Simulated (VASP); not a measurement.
# ReB (C2/c) in VASP: single point with PBE

Aim: the single point of ReB with PBE.

All numbers are computed with VASP 6.6.1; they aren't measurements. Logs are shortened: lines on timing, memory, paths and dates and some standing lists are left out, and cuts for length are marked.

## Step 1: The cell of the first run

The structure is monoclinic, space group C2/c (No. 15). The conventional cell has a = 5.291 Å, b = 2.977 Å, c = 5.773 Å, α = 90.00°, β = 103.01°, γ = 90.00°. Within 2.8 Å of Re (site symmetry 2) lie 6 B at 2.09 to 2.49 Å. B (site symmetry -1) has 6 Re at 2.09 to 2.49 Å within 2.8 Å.

## Step 2: Single point, PBE

File INCAR:

```
SYSTEM = ReB
PREC     = Accurate       ! precision mode
ENCUT    = 600            ! plane-wave cutoff, eV
EDIFF    = 1E-6           ! SCF threshold, eV
ISMEAR   = 0              ! smearing method
SIGMA    = 0.1            ! smearing width, eV
LREAL    = .FALSE.        ! projectors in reciprocal space
LASPH    = .TRUE.         ! aspherical terms in the spheres
NELM     = 120            ! most SCF steps
ALGO     = Normal         ! electronic algorithm
ISIF     = 2              ! what is computed and relaxed
LWAVE    = .FALSE.        ! write WAVECAR
LCHARG   = .FALSE.        ! write CHGCAR
GGA      = PE             ! functional
NBANDS   = 18             ! bands
GGA_COMPAT= .FALSE.
```

File KPOINTS:

```
Automatic mesh
0
G
  8 8 4
  0 0 0
```

File POSCAR:

```
ReB
1.0
    2.6452645037     -1.4885549451      0.0000000000
    2.6452645037      1.4885549451      0.0000000000
   -1.2995970203      0.0000000000      5.6249141077
Re B
2 2
Direct
    0.8540674701      0.1459325299      0.7500000000
    0.1459325299      0.8540674701      0.2500000000
    0.5000000000      0.0000000000      0.0000000000
    0.0000000000      0.5000000000      0.5000000000
```

Potentials or basis: VASP PAW PBE potentials, release 64 (Re, B).

The run is started by

```console
$ cat potpaw_PBE.64/Re/POTCAR potpaw_PBE.64/B/POTCAR > POTCAR
$ mpirun -np 1 vasp_std > vasp.out
```

OUTCAR:

```text
SYSTEM = ReB
   PREC = Accurate
   ENCUT = 600
   EDIFF = 1E-6
   ISMEAR = 0
   LREAL = .FALSE.
   LASPH = .TRUE.
   NELM = 120
   ISIF = 2
   GGA = PE

 ion  position               nearest neighbor table
   1  0.854  0.146  0.750-   3 2.09   4 2.09   4 2.19   3 2.19   3 2.49   4 2.49   2 3.01   2 3.01

   2  0.146  0.854  0.250-   4 2.09   3 2.09   4 2.19   3 2.19   3 2.49   4 2.49   1 3.01   1 3.01

   3  0.500  0.000  0.000-   2 2.09   1 2.09   2 2.19   1 2.19   1 2.49   2 2.49
   4  0.000  0.500  0.500-   1 2.09   2 2.09   2 2.19   1 2.19   1 2.49   2 2.49

  LATTYP: Found a base centered monoclinic cell.
 ALAT       =     5.2905290074
 B/A-ratio  =     0.5627244244
 C/A-ratio  =     1.0912129420
 COS(beta)  =    -0.2251127528

  Lattice vectors:

 A1 = (   2.6452645037,  -1.4885549451,   0.0000000000)
 A2 = (   2.6452645037,   1.4885549451,   0.0000000000)
 A3 = (  -1.2995970203,   0.0000000000,   5.6249141077)

Analysis of symmetry for initial positions (statically):
=====================================================================
 Subroutine PRICEL returns:
 Original cell was already a primitive cell.

 Routine SETGRP: Setting up the symmetry group for a
 base centered monoclinic supercell.

 Subroutine GETGRP returns: Found  4 space group operations
 (whereof  2 operations were pure point group operations)
 out of a pool of  4 trial point group operations.

The static configuration has the point symmetry S_2 .
 The point group associated with its full space group is C_2h.

Analysis of symmetry for dynamics (positions and initial velocities):
=====================================================================
 Subroutine PRICEL returns:
 Original cell was already a primitive cell.

 Routine SETGRP: Setting up the symmetry group for a
 base centered monoclinic supercell.

 Subroutine GETGRP returns: Found  4 space group operations
 (whereof  2 operations were pure point group operations)
 out of a pool of  4 trial point group operations.

The dynamic configuration has the point symmetry S_2 .
 The point group associated with its full space group is C_2h.

 Subroutine INISYM returns: Found  4 space group operations
 (whereof  2 operations are pure point group operations),
 and found     1 'primitive' translations

----------------------------------------------------------------------------------------

                                     Primitive cell

  volume of cell :      44.2976

  direct lattice vectors                    reciprocal lattice vectors
     2.645264504 -1.488554945  0.000000000     0.189017015 -0.335896234  0.043671058
     2.645264504  1.488554945  0.000000000     0.189017015  0.335896234  0.043671058
[... 94 lines left out ...]
   NFREE  =      0    steps in history (QN), initial steepest desc. (CG)
   ISIF   =      2    stress and relaxation
   ISYM   =      2    0-nonsym 1-usesym 2-fastsym
   POTIM  = 0.5000    time-step for ionic-motion
   TEBEG  =    0.0;   TEEND  =   0.0 temperature during run
   PSTRESS=    0.0 pullay stress
   NELECT =      20.0000    total number of electrons
   NUPDOWN=      -1.0000    fix difference up-down
   EMIN   =  10.00;   EMAX   =-10.00  energy-range for DOS
   EFERMI =   0.00;   METHOD = LEGACY
   ISMEAR =     0;   SIGMA  =   0.10  broadening in eV -4-tet -1-fermi 0-gaus
   EFERMI_NEDOS =   21; number of points for ismear=-14 and -15
   IALGO  =     38    algorithm
   IMIX   =      4    mixing-type and parameters
     AMIX     =   0.40;   BMIX     =  1.00
     AMIX_MAG =   1.60;   BMIX_MAG =  1.00
  volume/ion in A,a.u.               =      11.07        74.73
  Fermi-wavevector in a.u.,A,eV,Ry     =   1.255909  2.373324 21.460574  1.577308
  Thomas-Fermi vector in A             =   2.389643
   LORBIT       =      0    0 simple, 1 ext, 2 COOP (PROOUT), +10 PAW based schemes
   GGA     = PE    functional components
   LHFCALC =     F    Hartree Fock is set to
   AEXX    =    0.0000 exact exchange contribution
   IVDW    =     0    specifies the selected vdW correction
   LEPSILON=     F    determine dielectric tensor
   LRPA    =     F    only Hartree local field effects (RPA)
 non-spin polarized calculation
 Gauss-broadening in eV      SIGMA  =   0.10
  energy-cutoff  :      600.00
  volume of cell :       44.30
 maximum number of plane-waves:      1503
   NGX = 13   NGY = 13   NGZ = 23

 number of electron      20.0000001 magnetization

 Free energy of the ion-electron system (eV)
  ---------------------------------------------------
  ext. energy  EPLUGINS =         0.00000000
  ---------------------------------------------------
  free energy    TOTEN  =       -37.62029961 eV

  energy without entropy =      -37.61265280  energy(sigma->0) =      -37.61647620

 E-fermi :   8.0004     XC(G=0): -13.0370

 val. band max:        7.9632707446   @ k =  -0.2500  -0.3750   0.2500
 cond. band min:       8.0194207887   @ k =   0.1250   0.0000   0.5000
 fundamental gap:      0.0561500440
 Fermi energy:         8.0004108821

 k-point     1 :       0.0000    0.0000    0.0000
  band No.  band energies     occupation
      1      -4.7590      2.00000
      2      -0.6429      2.00000
      3       0.2086      2.00000
      4       3.6229      2.00000
      5       3.8461      2.00000
      6       4.1960      2.00000
[... 481 lines left out ...]
      5       3.3956      2.00000
      6       3.5355      2.00000
[... 10 lines left out ...]
     17      14.9757      0.00000
     18      17.2064      0.00000

 [... further k-points ...]

------------------------ aborting loop because EDIFF is reached ----------------------------------------

  FORCE on cell =-STRESS in cart. coord.  units (eV):
  Direction    XX          YY          ZZ          XY          YZ          ZX
  --------------------------------------------------------------------------------------
  -------------------------------------------------------------------------------------
  Total        0.3222326      0.2295316      0.6917140      0.0000000      0.0000000      0.0428384
  in kB       11.6546769      8.3018178     25.0182714      0.0000000      0.0000000      1.5494023
  external PRESSURE =      14.9915887 kB  Pullay stress =       0.0000000 kB

 VOLUME and BASIS-vectors are now :
 -----------------------------------------------------------------------------
  energy-cutoff  :      600.00
  volume of cell :       44.30
      direct lattice vectors                 reciprocal lattice vectors
     2.645264504 -1.488554945  0.000000000     0.189017015 -0.335896234  0.043671058
     2.645264504  1.488554945  0.000000000     0.189017015  0.335896234  0.043671058
    -1.299597020  0.000000000  5.624914108     0.000000000  0.000000000  0.177780492

 POSITION                                       TOTAL-FORCE (eV/Angst)
 -----------------------------------------------------------------------------------
      1.67057     -1.05410      4.21869         0.000000      0.042208      0.000000
      2.32037      1.05410      1.40623        -0.000000     -0.042208      0.000000
      1.32263     -0.74428      0.00000        -0.000000      0.000000      0.000000
      0.67283      0.74428      2.81246        -0.000000      0.000000      0.000000
 -----------------------------------------------------------------------------------
    total drift:                                0.000000     -0.000000      0.000000

  FREE ENERGIE OF THE ION-ELECTRON SYSTEM (eV)
  ---------------------------------------------------
  free  energy   TOTEN  =       -37.6202996065 eV

  energy  without entropy=      -37.6126527958  energy(sigma->0) =      -37.61647620
```

OSZICAR:

```text
N       E                     dE             d eps       ncg     rms          rms(c)
DAV:   1     0.515588304274E+02    0.51559E+02   -0.10205E+04  5380   0.141E+03
DAV:   2    -0.370135684586E+02   -0.88572E+02   -0.80699E+02  5192   0.339E+02
DAV:   3    -0.423543644155E+02   -0.53408E+01   -0.47554E+01  4606   0.188E+02
DAV:   4    -0.425410035188E+02   -0.18664E+00   -0.18047E+00  4894   0.193E+01
DAV:   5    -0.425443874207E+02   -0.33839E-02   -0.33702E-02  4880   0.209E+00    0.564E+01
DAV:   6    -0.377970395412E+02    0.47473E+01   -0.18062E+01  5292   0.829E+01    0.916E+00
DAV:   7    -0.376686560939E+02    0.12838E+00   -0.62322E-01  5054   0.119E+01    0.865E+00
DAV:   8    -0.376301281206E+02    0.38528E-01   -0.84787E-02  4976   0.267E+00    0.106E+00
DAV:   9    -0.376202707770E+02    0.98573E-02   -0.21724E-02  5150   0.277E+00    0.278E-01
DAV:  10    -0.376203112458E+02   -0.40469E-04   -0.60870E-04  4468   0.188E-01    0.542E-02
DAV:  11    -0.376202996734E+02    0.11572E-04   -0.10027E-04  5272   0.179E-01    0.147E-02
DAV:  12    -0.376202996065E+02    0.66907E-07   -0.88808E-07  1912   0.277E-02
   1 F= -.37620300E+02 E0= -.37616476E+02  d E =-.764681E-02
```

Run time: 39 s. Hardware: 1 thread of Intel Xeon (Emerald Rapids), shared host; peak memory 0.22 GiB.

What came out:

```yaml
Free_energy: -37.6203 eV
Pressure: 1.5 GPa
Largest_force: 0.042 eV/Å
Band_gap_on_the_k_mesh: zero (bands 10 and 11 overlap by 2.14 eV)
```

Forces in eV/Å, atoms in the order of the input:
```
Re   0.000  0.042  0.000
Re   0.000 -0.042  0.000
B    0.000  0.000  0.000
B    0.000  0.000  0.000
```

Stress tensor (GPa, compression positive):
```
1.17 0.00 0.15
0.00 0.83 0.00
0.15 0.00 2.50
```

Caveat: spin-orbit coupling is left out, which moves the levels of the heavy elements.

The gap in the log of VASP goes by the Fermi energy; the results here count the filled bands.